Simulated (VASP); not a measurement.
# CdSe (C2) in VASP: single point with PBEsol

Aim: the single point of CdSe with PBEsol.

Everything below comes from runs of VASP 6.6.1. Logs are shortened: lines on timing, memory, paths and dates and some standing lists are left out, and cuts for length are marked.

### Step 1. The cell of the first run

Symmetry: C2, No. 5, monoclinic system. Conventional cell: a = 5.817 Å, b = 6.083 Å, c = 3.722 Å, α = 90.00°, β = 126.74°, γ = 90.00°. Within 3.2 Å of Cd (site symmetry 2) lie 4 Se at 2.40 to 2.79 Å. Within 3.2 Å of Se (site symmetry 2) lie 4 Cd at 2.40 to 2.79 Å.

### Step 2. Single point, PBEsol (engineering shear strain xz -0.2200, normal strain along z -0.0500)

The input, INCAR:

```
  PREC = Accurate
  ENCUT = 520
  EDIFF = 1E-6
  ISMEAR = 0
  SIGMA = 0.05
  LREAL = False
  LASPH = True
  NELM = 100
  ALGO = Normal
  ISIF = 2
  LWAVE = False
  LCHARG = False
  GGA = PS
  NBANDS = 16
```

The input, KPOINTS:

```
Automatic mesh
0
Gamma
  10 10 10
```

The input, POSCAR:

```
CdSe
1.0
   -0.3345440567      2.8892441262      3.0413096065
    3.0413096065     -0.3345440567      3.0413096065
    2.7067655498      2.5547000695      0.0000000000
Cd Se
1 1
Direct
    0.0000000000      0.0000000000      0.0000000000
    0.7500000000      0.7500000000      0.7500000000
```

Potentials or basis: VASP PAW PBE potentials, release 64 (Cd, Se).

The run is started by

```bash
$ cat potpaw_PBE.64/Cd/POTCAR potpaw_PBE.64/Se/POTCAR > POTCAR
$ mpirun -np 1 vasp_std > vasp.out
```

OUTCAR:

```text
PREC = Accurate
   ENCUT = 520
   EDIFF = 1E-6
   ISMEAR = 0
   LREAL = False
   LASPH = True
   NELM = 100
   ISIF = 2
   GGA = PS

 ion  position               nearest neighbor table
   1  0.000  0.000  0.000-   2 2.40   2 2.40   2 2.79   2 2.79
   2  0.750  0.750  0.750-   1 2.40   1 2.40   1 2.79   1 2.79

  LATTYP: Found a base centered monoclinic cell.
 ALAT       =     5.8170959582
 B/A-ratio  =     1.0456453283
 C/A-ratio  =     0.6398332729
 COS(beta)  =    -0.5981802422

  Lattice vectors:

 A1 = (   0.3345440567,  -2.8892441262,   3.0413096065)
 A2 = (   0.3345440567,  -2.8892441262,  -3.0413096065)
 A3 = (   2.7067655498,   2.5547000695,   0.0000000000)

Analysis of symmetry for initial positions (statically):
=====================================================================
 Subroutine PRICEL returns:
 Original cell was already a primitive cell.

 Routine SETGRP: Setting up the symmetry group for a
 base centered monoclinic supercell.

 Subroutine GETGRP returns: Found  2 space group operations
 (whereof  2 operations were pure point group operations)
 out of a pool of  4 trial point group operations.

The static configuration has the point symmetry C_2 .

Analysis of symmetry for dynamics (positions and initial velocities):
=====================================================================
 Subroutine PRICEL returns:
 Original cell was already a primitive cell.

 Routine SETGRP: Setting up the symmetry group for a
 base centered monoclinic supercell.

 Subroutine GETGRP returns: Found  2 space group operations
 (whereof  2 operations were pure point group operations)
 out of a pool of  4 trial point group operations.

The dynamic configuration has the point symmetry C_2 .

 Subroutine INISYM returns: Found  2 space group operations
 (whereof  2 operations are pure point group operations),
 and found     1 'primitive' translations

----------------------------------------------------------------------------------------

                                     Primitive cell

  volume of cell :      52.7677

  direct lattice vectors                    reciprocal lattice vectors
    -0.334544057  2.889244126  3.041309607    -0.147242140  0.156006553  0.164402861
     3.041309607 -0.334544057  3.041309607     0.147242140 -0.156006553  0.164402861
     2.706765550  2.554700069  0.000000000     0.185805558  0.194569971 -0.164402861

  length of vectors
     4.208231870  4.314052384  3.721971546     0.270271332  0.270271332  0.315292688

  position of ions in fractional coordinates (direct lattice)
     0.000000000  0.000000000  0.000000000
     0.750000000  0.750000000  0.750000000

  ion indices of the primitive-cell ions
   primitive index   ion index
                 1           1
                 2           2

----------------------------------------------------------------------------------------

 KPOINTS: Automatic mesh

Automatic generation of k-mesh.
 Grid dimensions read from file:
 generate k-points for:   10   10   10

 Generating k-lattice:

  Cartesian coordinates                     Fractional coordinates (reciprocal lattice)
    -0.014724214  0.015600655  0.016440286     0.100000000 -0.000000000  0.000000000
     0.014724214 -0.015600655  0.016440286     0.000000000  0.100000000 -0.000000000
     0.018580556  0.019456997 -0.016440286     0.000000000 -0.000000000  0.100000000

  Length of vectors
     0.027027133  0.027027133  0.031529269

  Shift w.r.t. Gamma in fractional coordinates (k-lattice)
     0.000000000  0.000000000  0.000000000

 Subroutine IBZKPT returns following result:
 ===========================================

 Found    282 irreducible k-points:

 Following reciprocal coordinates:
            Coordinates               Weight
  0.000000  0.000000  0.000000      1.000000
  0.100000 -0.000000  0.000000      4.000000
  0.200000 -0.000000  0.000000      4.000000
  0.300000  0.000000 -0.000000      4.000000
  0.400000 -0.000000 -0.000000      4.000000
  0.500000  0.000000  0.000000      2.000000
[... 16 lines left out ...]
  0.300000  0.300000  0.000000      2.000000
  0.400000  0.300000  0.000000      4.000000
 [... further k-points ...]
   k-points           NKPTS =    282   k-points in BZ     NKDIM =    282   number of bands    NBANDS=     16
   number of dos      NEDOS =    301   number of ions     NIONS =      2
   total plane-waves  NPLWV =  28672
   dimension x,y,z NGX =    32 NGY =   32 NGZ =   28
   dimension x,y,z NGXF=    64 NGYF=   64 NGZF=   56
   ions per type =               1   1
   NGX,Y,Z   is equivalent  to a cutoff of  12.64, 12.33, 12.51 a.u.
   NGXF,Y,Z  is equivalent  to a cutoff of  25.28, 24.66, 25.01 a.u.
 SYSTEM =  unknown system
   PREC   = accura    normal or accurate (medium, high low for compatibility)
   ISTART =      0    job   : 0-new  1-cont  2-samecut
   ICHARG =      2    charge: 1-file 2-atom 10-const
   ISPIN  =      1    spin polarized calculation?
   LNONCOLLINEAR =      F non collinear calculations
   LSORBIT =      F    spin-orbit coupling
   LASPH  =      T    aspherical Exc in radial PAW
   ENCUT  =  520.0 eV  38.22 Ry    6.18 a.u.   7.82  8.02  6.92*2*pi/ulx,y,z
   NELM   =    100;   NELMIN=  2; NELMDL= -5     # of ELM steps
   EDIFF  = 0.1E-05   stopping-criterion for ELM
   LREAL  =      F    real-space projection
   EDIFFG = 0.1E-04   stopping-criterion for IOM
   NSW    =      0    number of steps for IOM
   IBRION =     -1    ionic relax: 0-MD 1-quasi-New 2-CG
   NFREE  =      0    steps in history (QN), initial steepest desc. (CG)
   ISIF   =      2    stress and relaxation
   ISYM   =      2    0-nonsym 1-usesym 2-fastsym
   POTIM  = 0.5000    time-step for ionic-motion
   TEBEG  =    0.0;   TEEND  =   0.0 temperature during run
   PSTRESS=    0.0 pullay stress
   NELECT =      18.0000    total number of electrons
   NUPDOWN=      -1.0000    fix difference up-down
   EMIN   =  10.00;   EMAX   =-10.00  energy-range for DOS
   EFERMI =   0.00;   METHOD = LEGACY
   ISMEAR =     0;   SIGMA  =   0.05  broadening in eV -4-tet -1-fermi 0-gaus
   EFERMI_NEDOS =   21; number of points for ismear=-14 and -15
   IALGO  =     38    algorithm
   IMIX   =      4    mixing-type and parameters
     AMIX     =   0.40;   BMIX     =  1.00
     AMIX_MAG =   1.60;   BMIX_MAG =  1.00
  volume/ion in A,a.u.               =      26.38       178.05
  Fermi-wavevector in a.u.,A,eV,Ry     =   1.143869  2.161598 17.802348  1.308436
  Thomas-Fermi vector in A             =   2.280563
   LORBIT       =      0    0 simple, 1 ext, 2 COOP (PROOUT), +10 PAW based schemes
   GGA     = PS    functional components
   LHFCALC =     F    Hartree Fock is set to
   AEXX    =    0.0000 exact exchange contribution
   IVDW    =     0    specifies the selected vdW correction
   LEPSILON=     F    determine dielectric tensor
   LRPA    =     F    only Hartree local field effects (RPA)
 non-spin polarized calculation
 Gauss-broadening in eV      SIGMA  =   0.05
  energy-cutoff  :      520.00
  volume of cell :       52.77
 maximum number of plane-waves:      1442
   NGX = 15   NGY = 17   NGZ = 13

 number of electron      18.0000001 magnetization

 Free energy of the ion-electron system (eV)
  ---------------------------------------------------
  ext. energy  EPLUGINS =         0.00000000
  ---------------------------------------------------
  free energy    TOTEN  =        -5.62213732 eV

  energy without entropy =       -5.62206940  energy(sigma->0) =       -5.62210336

 E-fermi :   1.9496     XC(G=0):  -9.3830

 val. band max:        1.8976534855   @ k =   0.1000  -0.0000   0.0000
 cond. band min:       1.9672365364   @ k =   0.0000   0.0000   0.0000
 fundamental gap:      0.0695830510
 Fermi energy:         1.9496180829

 k-point     1 :       0.0000    0.0000    0.0000
  band No.  band energies     occupation
      1     -11.7917      2.00000
      2      -7.0373      2.00000
      3      -6.9578      2.00000
      4      -6.8091      2.00000
      5      -6.4623      2.00000
      6      -6.4173      2.00000
[... 8 lines left out ...]
     15      12.2930      0.00000
     16      13.1617      0.00000

 k-point     2 :       0.1000   -0.0000    0.0000
  band No.  band energies     occupation
      1     -11.7612      2.00000
      2      -7.0293      2.00000
      3      -6.9470      2.00000
      4      -6.7856      2.00000
      5      -6.4595      2.00000
      6      -6.4162      2.00000
[... 8 lines left out ...]
     15      12.4577      0.00000
     16      12.7549      0.00000

 k-point     3 :       0.2000   -0.0000    0.0000
  band No.  band energies     occupation
      1     -11.6802      2.00000
      2      -7.0087      2.00000
      3      -6.9227      2.00000
      4      -6.7071      2.00000
      5      -6.4478      2.00000
      6      -6.4121      2.00000
[... 8 lines left out ...]
     15      12.3624      0.00000
     16      12.9429      0.00000

 k-point     4 :       0.3000    0.0000   -0.0000
  band No.  band energies     occupation
      1     -11.5781      2.00000
      2      -6.9843      2.00000
      3      -6.9006      2.00000
      4      -6.5761      2.00000
      5      -6.4165      2.00000
      6      -6.3984      2.00000
[... 8 lines left out ...]
     15      12.0787      0.00000
     16      13.2482      0.00000
[... 324 lines left out ...]
 k-point    22 :      -0.2000    0.2000   -0.0000
  band No.  band energies     occupation
      1     -11.5557      2.00000
      2      -6.9769      2.00000
      3      -6.8847      2.00000
      4      -6.5879      2.00000
      5      -6.4150      2.00000
      6      -6.3622      2.00000
[... 8 lines left out ...]
     15      12.4406      0.00000
     16      12.8256      0.00000

 k-point    23 :       0.3000    0.3000    0.0000
  band No.  band energies     occupation
      1     -11.4510      2.00000
      2      -6.9224      2.00000
      3      -6.8139      2.00000
      4      -6.5655      2.00000
      5      -6.3958      2.00000
      6      -6.3656      2.00000
[... 8 lines left out ...]
     15      13.6993      0.00000
     16      15.5607      0.00000

 k-point    24 :       0.4000    0.3000    0.0000
  band No.  band energies     occupation
      1     -11.3791      2.00000
      2      -6.8992      2.00000
      3      -6.8045      2.00000
      4      -6.5075      2.00000
      5      -6.3806      2.00000
      6      -6.2570      2.00000
[... 8 lines left out ...]
     15      14.0874      0.00000
     16      15.3078      0.00000

 [... further k-points ...]

------------------------ aborting loop because EDIFF is reached ----------------------------------------

  FORCE on cell =-STRESS in cart. coord.  units (eV):
  Direction    XX          YY          ZZ          XY          YZ          ZX
  --------------------------------------------------------------------------------------
  -------------------------------------------------------------------------------------
  Total        2.7806048      2.7343406      2.7329461      4.4821554     -0.0000000      0.0000000
  in kB       84.4270111     83.0223013     82.9799576    136.0908915     -0.0000000      0.0000000
  external PRESSURE =      83.4764233 kB  Pullay stress =       0.0000000 kB

 VOLUME and BASIS-vectors are now :
 -----------------------------------------------------------------------------
  energy-cutoff  :      520.00
  volume of cell :       52.77
      direct lattice vectors                 reciprocal lattice vectors
    -0.334544057  2.889244126  3.041309607    -0.147242140  0.156006553  0.164402861
     3.041309607 -0.334544057  3.041309607     0.147242140 -0.156006553  0.164402861
     2.706765550  2.554700069  0.000000000     0.185805558  0.194569971 -0.164402861

 POSITION                                       TOTAL-FORCE (eV/Angst)
 -----------------------------------------------------------------------------------
      0.00000      0.00000      0.00000         0.000000     -0.000000      2.245487
      4.06015      3.83205      4.56196         0.000000      0.000000     -2.245487
 -----------------------------------------------------------------------------------
    total drift:                                0.000000      0.000001     -0.000204

  FREE ENERGIE OF THE ION-ELECTRON SYSTEM (eV)
  ---------------------------------------------------
  free  energy   TOTEN  =        -5.6221373154 eV

  energy  without entropy=       -5.6220693989  energy(sigma->0) =       -5.62210336
```

Wall time 99 s (1 thread of AMD EPYC 9R45 (Zen 5), shared host); peak memory 0.34 GiB.

What came out:

| Quantity | Value |
| --- | --- |
| Free energy | -5.6221 eV |
| Pressure | 8.3 GPa |
| Largest force | 2.245 eV/Å |
| Band gap on the k mesh | 0.07 eV (least direct gap 0.09 eV) |

Forces on the atoms (eV/Å):
```
Cd   0.000  0.000  2.245
Se   0.000  0.000 -2.245
```

Caveat: the cell differs from its parent crystal (engineering shear strain xz -0.2200, normal strain along z -0.0500); the cell stands under pressure; semilocal functionals underestimate gaps, and a narrow one can read as zero; the PAW data sets were made with another functional, which shifts forces and pressure a little.
